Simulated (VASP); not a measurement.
A run of VASP 6.6.1:

File INCAR:

```
SYSTEM = B6C
PREC = Accurate
ENCUT = 600
EDIFF = 1E-7
ISMEAR = 0
SIGMA = 0.2
LREAL = .False.
LASPH = .True.
NELM = 120
ALGO = Normal
ISIF = 3
LWAVE = .False.
LCHARG = .False.
GGA = PE
IBRION = 2
NSW = 36
EDIFFG = -0.08
GGA_COMPAT = .False.
NELMIN = 4
```

The input KPOINTS:

```
regular mesh
0
Gamma
  5 5 3
  0 0 0
```

The input POSCAR:

```
B6C
1.0
    3.6467973600      0.0000000000      0.0000000000
    0.0000000000      3.6467973600      0.0000000000
    0.0000000000      0.0000000000      5.4408491600
B C
6 1
Direct
    0.0000000000      0.5000000000      0.1189292800
    0.5000000000      0.0000000000      0.1189292800
    0.0000000000      0.5000000000      0.8810707200
    0.5000000000      0.0000000000      0.8810707200
    0.0000000000      0.0000000000      0.1240491500
    0.0000000000      0.0000000000      0.8759508500
    0.5000000000      0.5000000000      0.5000000000
```

Potentials or basis: VASP PAW PBE potentials, release 64 (B, C).

Command:

```console
$ cat potpaw_PBE.64/B/POTCAR potpaw_PBE.64/C/POTCAR > POTCAR
$ mpirun -np 1 vasp_std > vasp.out
```

Hardware: 1 thread of Intel(R) Xeon(R) Processor (Emerald Rapids), with other jobs on the host.

**Question.** How long does it take, and how much memory?

**Answer.** Wall time 5 min on 1 thread of Intel(R) Xeon(R) Processor (Emerald Rapids), with other jobs on the host, peak memory 0.19 GiB. Counts: scf iterations 235, k points 12, ion steps 24.
